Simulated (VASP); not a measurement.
Input of a VASP 6.6.1 run:

File POSCAR:

```
BN
1.0
    0.0000000000      1.8048254650      1.7506807011
    1.8048254650      0.0000000000      1.7506807011
    1.8048254650      1.8048254650      0.0000000000
B N
1 1
Direct
    0.0000000000      0.0000000000      0.0000000000
    0.2500000000      0.2500000000      0.2500000000
```

INCAR.step1

```
  PREC = Accurate
  ENCUT = 1460
  ISMEAR = 0
  SIGMA = 0.01
  LREAL = False
  LASPH = True
  NELM = 120
  NBANDS = 11
  GGA = PE
  ALGO = Normal
  EDIFF = 1E-5
  LWAVE = True
  LCHARG = False
  GGA_COMPAT = False
```

The input INCAR.step2:

```
  PREC = Accurate
  ENCUT = 1460
  EDIFF = 1E-6
  ISMEAR = 0
  SIGMA = 0.01
  LREAL = False
  LASPH = True
  NELM = 120
  ALGO = Normal
  ISIF = 2
  LWAVE = False
  LCHARG = False
  METAGGA = R2SCAN
  LMIXTAU = True
  NBANDS = 11
  ISTART = 1
  GGA_COMPAT = False
```

The input KPOINTS:

```
Automatic mesh
0
Gamma
  12 12 12
```

Potentials or basis: VASP PAW PBE potentials, release 64 (B_h, N_h).

Launch:

```bash
$ cat potpaw_PBE.64/B_h/POTCAR potpaw_PBE.64/N_h/POTCAR > POTCAR
$ cp INCAR.step1 INCAR
$ mpirun -np 1 vasp_std > vasp.out
$ cp INCAR.step2 INCAR
$ mpirun -np 1 vasp_std > vasp.out
```

**Question.** Predict the band gap on the k mesh.

**Answer.** 4.47 eV (least direct gap 9.39 eV).

**Question.** Predict the pressure.

**Answer.** 12.1 GPa.

Stress tensor (GPa, compression positive):
```
 5.63  0.00  0.00
 0.00  5.63  0.00
 0.00  0.00 25.10
```

Caveat: the cell differs from its parent crystal (uniaxial z strain -3.0%); the stress differs along the axes, from 6 to 25 GPa; the PAW data sets were made with another functional, which shifts forces and pressure a little. A k mesh can miss the band edges.

The r2SCAN single point behind this (2 atoms in its input) needed 3 min of wall time on one MPI rank of Intel Xeon Platinum 8259CL (Skylake/Cascade Lake). The host was shared with other jobs.
